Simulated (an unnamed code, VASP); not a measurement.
## One calculation of CoSi11, two programs

INCAR

```
ALGO = Normal
EDIFF = 1E-6
ENCUT = 600
GGA = PS
GGA_COMPAT = False
ISIF = 2
ISMEAR = 0
LASPH = True
LCHARG = True
LELF = True
LREAL = False
LVHAR = True
LWAVE = False
NBANDS = 71
NELM = 120
PREC = Accurate
SIGMA = 0.05
```

File KPOINTS:

```
k-points
0
Gamma
  3 3 3
```

POSCAR

```
CoSi11
1.0
    0.0000000000      8.1555000000      8.1555000000
    5.4370000000      0.0000000000      5.4370000000
    5.4370000000      5.4370000000      0.0000000000
Co Si
2 22
Direct
    0.0025717748      0.9861457510      0.9861457510
    0.0807615252      0.1388542490      0.1388542490
    0.9960626150      0.9946179554      0.5146665834
    0.9960626150      0.5146665834      0.9946179554
    0.9973210311      0.5026339199      0.5026339199
    0.3276960526      0.0017870018      0.0017870018
    0.3364672836      0.0002867398      0.4971663319
    0.3364672836      0.4971663319      0.0002867398
    0.3351789234      0.4986569854      0.4986569854
    0.6671257448      0.0026765081      0.0026765081
    0.6669001201      0.0007038944      0.4976922633
    0.6669001201      0.4976922633      0.0007038944
    0.6669787684      0.4999590970      0.4999590970
    0.0872706850      0.1303820446      0.6103334166
    0.0872706850      0.6103334166      0.1303820446
    0.0860122689      0.6223660801      0.6223660801
    0.4162075552      0.1223234919      0.1223234919
    0.4164331799      0.1242961056      0.6273077367
    0.4164331799      0.6273077367      0.1242961056
    0.4163545316      0.6250409030      0.6250409030
    0.7556372474      0.1232129982      0.1232129982
    0.7468660164      0.1247132602      0.6278336681
    0.7468660164      0.6278336681      0.1247132602
    0.7481543766      0.6263430146      0.6263430146
```

Input for the unnamed code:

```yaml
crystal:
  lattice:
    - [0.0, 8.1555, 8.1555]
    - [5.437, 0.0, 5.437]
    - [5.437, 5.437, 0.0]
  atoms:
    - { symbol: Co, position: [0.0025717748, 0.986145751, 0.986145751] }
    - { symbol: Si, position: [0.996062615, 0.9946179554, 0.5146665834] }
    - { symbol: Si, position: [0.996062615, 0.5146665834, 0.9946179554] }
    - { symbol: Si, position: [0.9973210311, 0.5026339199, 0.5026339199] }
    - { symbol: Si, position: [0.3276960526, 0.0017870018, 0.0017870018] }
    - { symbol: Si, position: [0.3364672836, 0.0002867398, 0.4971663319] }
    - { symbol: Si, position: [0.3364672836, 0.4971663319, 0.0002867398] }
    - { symbol: Si, position: [0.3351789234, 0.4986569854, 0.4986569854] }
    - { symbol: Si, position: [0.6671257448, 0.0026765081, 0.0026765081] }
    - { symbol: Si, position: [0.6669001201, 0.0007038944, 0.4976922633] }
    - { symbol: Si, position: [0.6669001201, 0.4976922633, 0.0007038944] }
    - { symbol: Si, position: [0.6669787684, 0.499959097, 0.499959097] }
    - { symbol: Co, position: [0.0807615252, 0.138854249, 0.138854249] }
    - { symbol: Si, position: [0.087270685, 0.1303820446, 0.6103334166] }
    - { symbol: Si, position: [0.087270685, 0.6103334166, 0.1303820446] }
    - { symbol: Si, position: [0.0860122689, 0.6223660801, 0.6223660801] }
    - { symbol: Si, position: [0.4162075552, 0.1223234919, 0.1223234919] }
    - { symbol: Si, position: [0.4164331799, 0.1242961056, 0.6273077367] }
    - { symbol: Si, position: [0.4164331799, 0.6273077367, 0.1242961056] }
    - { symbol: Si, position: [0.4163545316, 0.625040903, 0.625040903] }
    - { symbol: Si, position: [0.7556372474, 0.1232129982, 0.1232129982] }
    - { symbol: Si, position: [0.7468660164, 0.1247132602, 0.6278336681] }
    - { symbol: Si, position: [0.7468660164, 0.6278336681, 0.1247132602] }
    - { symbol: Si, position: [0.7481543766, 0.6263430146, 0.6263430146] }
basis:
  ecutwfc: 420
  ecutrho_ratio: 4
kpoints:
  mp_grid: { grid: [3, 3, 3] }
hamiltonian:
  xc: pbesol
scf:
  occupations: { method: gaussian, width: 0.05 }
  lower_state_search: "off"
  max_iter: 150
output:
  forces: true
  stress: true
  eigenvalues: true
  populations: true
  hubbard: { sites: [{ site: 0, l: d }, { site: 12, l: d }] }
```

Alike in both runs: task single point; functional PBEsol; k mesh 3 × 3 × 3; occupations gaussian, width 0.05 eV; no spin polarisation.

|  | VASP | unnamed code |
| --- | --- | --- |
| version | VASP 6.6.1 | unnamed code |
| potentials or method | VASP PAW PBE potentials, release 64 (Co, Si) | scalar-relativistic, plane waves, PAW |
| plane-wave cutoff (eV) | 600 | 420 |
| valence electrons in the cell | 106 | 122 |

The unnamed code gave:

```
gap on the k mesh at the Fermi level (eV) : none
pressure (GPa)                            : -2.4
rms of the force components (eV/Å)        : 0.366
```

Question: Estimate VASP's values.

Answer: gap on the k mesh at the Fermi level (eV): none; pressure (GPa): -2.3; rms of the force components (eV/Å): 0.362.

VASP's potentials were made for PBE, not for PBEsol. A gap of «none» marks a metal or a gap that the smearing closes. VASP's potentials hold 106 valence electrons a cell and the unnamed code's 122, so a difference there can come from the potentials and not from the codes.

Cost of the runs:

|  | unnamed code | VASP |
| --- | --- | --- |
| wall time | 9 s | not given |
| run on | 8 threads | 1 core |
| processor | Arm Neoverse V1 | virtual AMD Turin |
| launch command | `dft run input.yaml --threads 8 --pin off --max-ram 20480MiB --backend cpu --events-out ev --progress --plain --runs-dir out` | `mpirun -np 1 vasp_std > vasp.out` |

Each run was timed once on a host shared with other jobs, which can slow it. A time includes anything else that the run computed. The unnamed code was a development build.
